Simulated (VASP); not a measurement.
# SiO2 in VASP: a series of runs

The runs below take SiO2 through single point, relaxation of the atoms, with PBE+D3(BJ).

All numbers are computed with VASP 6.6.1; they aren't measurements. Logs are shortened: lines on timing, memory, paths and dates and some standing lists are left out, and cuts for length are marked.

## (1) The cell of the first run

The cell holds a slab with vacuum, 3 atoms: a = 2.614 Å, b = 2.614 Å, c = 19.158 Å, α = 90.00°, β = 90.00°, γ = 120.00°.

## (2) Single point, PBE+D3(BJ)

The input, INCAR:

```
SYSTEM = SiO2
  PREC = Accurate
  ENCUT = 520
  EDIFF = 1E-6
  ISMEAR = 0
  SIGMA = 0.05
  LREAL = .FALSE.
  LASPH = .TRUE.
  NELM = 120
  ALGO = Normal
  ISIF = 2
  LWAVE = .FALSE.
  LCHARG = .TRUE.
  LDIPOL = .TRUE.
  IDIPOL = 3
  DIPOL = 0.5 0.5 0.500
  GGA = PE
  IVDW = 12
  LELF = .TRUE.
  LVHAR = .TRUE.
  LVACPOTAV = .TRUE.
  NBANDS = 15
  GGA_COMPAT = .FALSE.
  NELMDL = -8
```

The input, KPOINTS:

```
Automatic mesh
0
G
  18 18 1
  0 0 0
```

The input, POSCAR:

```
SiO2
1.0
    2.6144843921      0.0000000000      0.0000000000
   -1.3072421960      2.2642099013      0.0000000000
    0.0000000000      0.0000000000     19.1578277132
Si O
1 2
Direct
    0.0000000000      0.0000000000      0.5000001304
    0.3333333333      0.6666666667      0.5567178401
    0.3333333333      0.6666666667      0.4432820295
```

Potentials or basis: VASP PAW PBE potentials, release 64 (Si, O).

The run is started by

```bash
$ cat potpaw_PBE.64/Si/POTCAR potpaw_PBE.64/O/POTCAR > POTCAR
$ mpirun -np 1 vasp_std > vasp.out
```

OUTCAR:

```text
SYSTEM = SiO2
   PREC = Accurate
   ENCUT = 520
   EDIFF = 1E-6
   ISMEAR = 0
   LREAL = .FALSE.
   LASPH = .TRUE.
   NELM = 120
   ISIF = 2
   GGA = PE
   IVDW = 12
   NELMDL = -8
 IVDW          = 12

 ion  position               nearest neighbor table
   1  0.000  0.000  0.500-   2 1.86   2 1.86   2 1.86   3 1.86   3 1.86   3 1.86
   2  0.333  0.667  0.557-   1 1.86   1 1.86   1 1.86
   3  0.333  0.667  0.443-   1 1.86   1 1.86   1 1.86

  LATTYP: Found a hexagonal cell.
 ALAT       =     2.6144843921
 C/A-ratio  =     7.3275739458

  Lattice vectors:

 A1 = (   2.6144843921,   0.0000000000,   0.0000000000)
 A2 = (  -1.3072421960,   2.2642099013,   0.0000000000)
 A3 = (   0.0000000000,   0.0000000000,  19.1578277132)

Analysis of symmetry for initial positions (statically):
=====================================================================
 Subroutine PRICEL returns:
 Original cell was already a primitive cell.

 Routine SETGRP: Setting up the symmetry group for a
 hexagonal supercell.

 Subroutine GETGRP returns: Found 12 space group operations
 (whereof 12 operations were pure point group operations)
 out of a pool of 24 trial point group operations.

The static configuration has the point symmetry D_3h.

Analysis of symmetry for dynamics (positions and initial velocities):
=====================================================================
 Subroutine PRICEL returns:
 Original cell was already a primitive cell.

 Routine SETGRP: Setting up the symmetry group for a
 hexagonal supercell.

 Subroutine GETGRP returns: Found 12 space group operations
 (whereof 12 operations were pure point group operations)
 out of a pool of 24 trial point group operations.

The dynamic configuration has the point symmetry D_3h.

 Subroutine INISYM returns: Found 12 space group operations
 (whereof 12 operations are pure point group operations),
 and found     1 'primitive' translations

----------------------------------------------------------------------------------------

                                     Primitive cell

  volume of cell :     113.4094

  direct lattice vectors                    reciprocal lattice vectors
     2.614484392  0.000000000  0.000000000     0.382484594  0.220827583  0.000000000
    -1.307242196  2.264209901  0.000000000     0.000000000  0.441655166  0.000000000
     0.000000000  0.000000000 19.157827713     0.000000000  0.000000000  0.052197985

  length of vectors
[... 100 lines left out ...]
   EFERMI_NEDOS =   21; number of points for ismear=-14 and -15
   IALGO  =     38    algorithm
   IMIX   =      4    mixing-type and parameters
     AMIX     =   0.40;   BMIX     =  1.00
     AMIX_MAG =   1.60;   BMIX_MAG =  1.00
  volume/ion in A,a.u.               =      37.80       255.11
  Fermi-wavevector in a.u.,A,eV,Ry     =   0.852246  1.610512  9.882236  0.726324
  Thomas-Fermi vector in A             =   1.968505
   LORBIT       =      0    0 simple, 1 ext, 2 COOP (PROOUT), +10 PAW based schemes
   GGA     = PE    functional components
   LHFCALC =     F    Hartree Fock is set to
   AEXX    =    0.0000 exact exchange contribution
   IVDW    =    12    specifies the selected vdW correction
   LEPSILON=     F    determine dielectric tensor
   LRPA    =     F    only Hartree local field effects (RPA)
 non-spin polarized calculation
 Gauss-broadening in eV      SIGMA  =   0.05
  energy-cutoff  :      520.00
  volume of cell :      113.41
 maximum number of plane-waves:      3095
 NGX is ok and might be reduce to    20
   NGX =  9   NGY =  9   NGZ = 71

 dipolmoment           0.000000      0.000000     -0.000000 electrons x Angstroem

 number of electron      16.0000008 magnetization

 dipolmoment           0.000000      0.000000      0.000003 electrons x Angstroem

 Free energy of the ion-electron system (eV)
  ---------------------------------------------------
  ext. energy  EPLUGINS =         0.00000000
  ---------------------------------------------------
  free energy    TOTEN  =       -20.49213003 eV

  energy without entropy =      -20.49213003  energy(sigma->0) =      -20.49213003

 E-fermi :  -5.1121     XC(G=0):  -3.2107

 val. band max:       -5.3379302765   @ k =   0.3333   0.3333   0.0000
 cond. band min:      -1.9710113955   @ k =   0.0000   0.0000   0.0000
 fundamental gap:      3.3669188810
 Fermi energy:        -5.1121344524

 k-point     1 :       0.0000    0.0000    0.0000
  band No.  band energies     occupation
      1     -27.0275      2.00000
      2     -23.8090      2.00000
      3     -11.8582      2.00000
      4      -7.3583      2.00000
      5      -7.3583      2.00000
      6      -6.5118      2.00000
      7      -5.9778      2.00000
      8      -5.9778      2.00000
      9      -1.9710      0.00000
     10       2.9130      0.00000
     11       3.1095      0.00000
     12       3.8776      0.00000
     13       3.9565      0.00000
     14       5.0944      0.00000
[... 401 lines left out ...]
      2     -22.1600      2.00000
      3     -14.5013      2.00000
      4     -10.9667      2.00000
      5      -9.9251      2.00000
      6      -9.4974      2.00000
      7      -7.5809      2.00000
      8      -5.4726      2.00000
      9      -0.6694      0.00000
     10       1.7862      0.00000
     11       6.7693      0.00000
     12       7.1397      0.00000
     13       8.7529      0.00000
     14       8.7874      0.00000
     15       9.7284      0.00000

 [... further k-points ...]

------------------------ aborting loop because EDIFF is reached ----------------------------------------

 Edisp (eV)   -0.40357

 E8    (eV) :    -0.1478

  FORCE on cell =-STRESS in cart. coord.  units (eV):
  Direction    XX          YY          ZZ          XY          YZ          ZX
  --------------------------------------------------------------------------------------
  -------------------------------------------------------------------------------------
  Total       0.15432     0.15432     0.02965     0.00000     0.00000     0.00000
  in kB       2.18019     2.18019     0.41892     0.00000     0.00000     0.00000
  external pressure =        1.59 kB  Pullay stress =        0.00 kB

 VOLUME and BASIS-vectors are now :
 -----------------------------------------------------------------------------
  energy-cutoff  :      520.00
  volume of cell :      113.41
      direct lattice vectors                 reciprocal lattice vectors
     2.614484392  0.000000000  0.000000000     0.382484594  0.220827583  0.000000000
    -1.307242196  2.264209901  0.000000000     0.000000000  0.441655166  0.000000000
     0.000000000  0.000000000 19.157827713     0.000000000  0.000000000  0.052197985

 POSITION                                       TOTAL-FORCE (eV/Angst)
 -----------------------------------------------------------------------------------
      0.00000      0.00000      9.57892        -0.000000     -0.000000      0.000000
     -0.00000      1.50947     10.66550         0.000000      0.000000      0.039762
     -0.00000      1.50947      8.49232        -0.000000     -0.000000     -0.039762
 -----------------------------------------------------------------------------------
    total drift:                                0.000000     -0.000000      0.003224

  FREE ENERGIE OF THE ION-ELECTRON SYSTEM (eV)
  ---------------------------------------------------
  free  energy   TOTEN  =       -20.8956975759 eV

  energy  without entropy=      -20.8956975759  energy(sigma->0) =      -20.89569758

 vacuum level on the upper side and lower side of the slab         3.414         3.414
```

OSZICAR:

```text
N       E                     dE             d eps       ncg     rms          rms(c)
DAV:   1     0.139699881137E+03    0.13970E+03   -0.65312E+03  1110   0.841E+02
DAV:   2    -0.969754022370E+01   -0.14940E+03   -0.13317E+03  1796   0.212E+02
DAV:   3    -0.224799265706E+02   -0.12782E+02   -0.12656E+02  1460   0.747E+01
[... 15 lines left out ...]
DAV:  19    -0.204921202221E+02   -0.82431E-05   -0.17503E-07  1040   0.184E-03    0.643E-04
DAV:  20    -0.204921271410E+02   -0.69189E-05   -0.33578E-07  1185   0.187E-03    0.312E-04
DAV:  21    -0.204921282295E+02   -0.10885E-05   -0.19756E-08  1073   0.611E-04    0.159E-04
DAV:  22    -0.204921297591E+02   -0.15297E-05   -0.26424E-08   933   0.628E-04    0.140E-04
DAV:  23    -0.204921300254E+02   -0.26629E-06   -0.84263E-09   982   0.319E-04
   1 F= -.20895698E+02 E0= -.20895698E+02  d E =-.307627E-12
```

stdout:

```text
POSCAR found type information on POSCAR SiO
 POSCAR found :  2 types and       3 ions
 scaLAPACK will be used
 LDA part: xc-table for (Slater+PW92), standard interpolation
 POSCAR, INCAR and KPOINTS ok, starting setup
 FFT: planning ... GRIDC
 FFT: planning ... GRID_SOFT
 FFT: planning ... GRID
 WAVECAR not read
 entering main loop
 -----------------------------------------------------------------------------
|                                                                             |
|           W    W    AA    RRRRR   N    N  II  N    N   GGGG   !!!           |
|           W    W   A  A   R    R  NN   N  II  NN   N  G    G  !!!           |
|           W    W  A    A  R    R  N N  N  II  N N  N  G       !!!           |
|           W WW W  AAAAAA  RRRRR   N  N N  II  N  N N  G  GGG   !            |
|           WW  WW  A    A  R   R   N   NN  II  N   NN  G    G                |
|           W    W  A    A  R    R  N    N  II  N    N   GGGG   !!!           |
|                                                                             |
|     Did not find any points to average over, which means that no vacuum     |
|     field-free region was found. Please increase the size of  your cell     |
|     in the dimension of the dipole correction to obtain accurate            |
|     workfunction values.                                                    |
|                                                                             |
 -----------------------------------------------------------------------------
```

Run time: 2 min. Hardware: 1 thread of AMD EPYC 7R13, shared host; peak memory 0.22 GiB.

Results:

- Free energy: -20.8957 eV
- Largest force: 0.040 eV/Å
- Band gap on the k mesh: 3.37 eV, indirect (least direct gap 4.01 eV)
- Dispersion energy per atom: -0.135 eV

Forces on the atoms (eV/Å):
```
Si   0.000  0.000  0.000
O    0.000  0.000  0.040
O    0.000  0.000 -0.040
```

(Continued in part 2 of 2.)
